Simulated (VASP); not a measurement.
Set up this calculation in VASP 6.6.1, as the native input.

```yaml
Task: molecular dynamics
Functional: PBE
Potentials_or_basis: VASP PAW PBE potentials, release 64 (Si, Ca_sv)
Cutoff: 520 eV
k_mesh: 4 × 4 × 3
Occupations: gaussian, width 0.1 eV
Spin: no spin polarisation
Dipole_correction: no
Further_INCAR_settings: ALGO = Normal; EDIFF = 1e-05; ISYM = 0; IBRION = 0; POTIM = 3.0; NSW = 30
```

The structure of CaSi lies in POSCAR:

```
CaSi
1.0
   -3.7972670000     -0.0040410000     -0.0228920000
   -0.0047430000     -4.4089080000      0.0144660000
    0.0339730000      2.1874430000      5.1550950000
Si Ca
2 2
Direct
    0.7256010000      0.0242160000      0.1472800000
    0.2461460000      0.9681100000      0.8686180000
    0.6902380000      0.3207970000      0.6633520000
    0.2579640000      0.6359480000      0.2641870000
```

These files were run (other wordings do the same):

INCAR

```
SYSTEM = CaSi
ALGO = Normal
EDIFF = 1E-5
ENCUT = 520
GGA = PE
IBRION = 0
ISIF = 2
ISMEAR = 0
ISYM = 0
LASPH = .TRUE.
LCHARG = .TRUE.
LREAL = .FALSE.
LWAVE = .FALSE.
MDALGO = 2
NELM = 100
NELMIN = 4
NSW = 30
POTIM = 3.0
PREC = Accurate
RANDOM_SEED = 169331 0 0
SIGMA = 0.1
SMASS = 0
TEBEG = 2000.0
TEEND = 2000.0
```

KPOINTS

```
k-points
0
G
  4 4 3
  0 0 0
```

Potentials or basis: VASP PAW PBE potentials, release 64 (Si, Ca_sv).

Launch:

```bash
$ cat potpaw_PBE.64/Si/POTCAR potpaw_PBE.64/Ca_sv/POTCAR > POTCAR
$ mpirun -np 1 vasp_std > vasp.out
```

Run time: 3.9 min on 1 thread of Intel(R) Xeon(R) Platinum 8488C (Sapphire Rapids), on a shared host, peak memory 0.26 GiB.
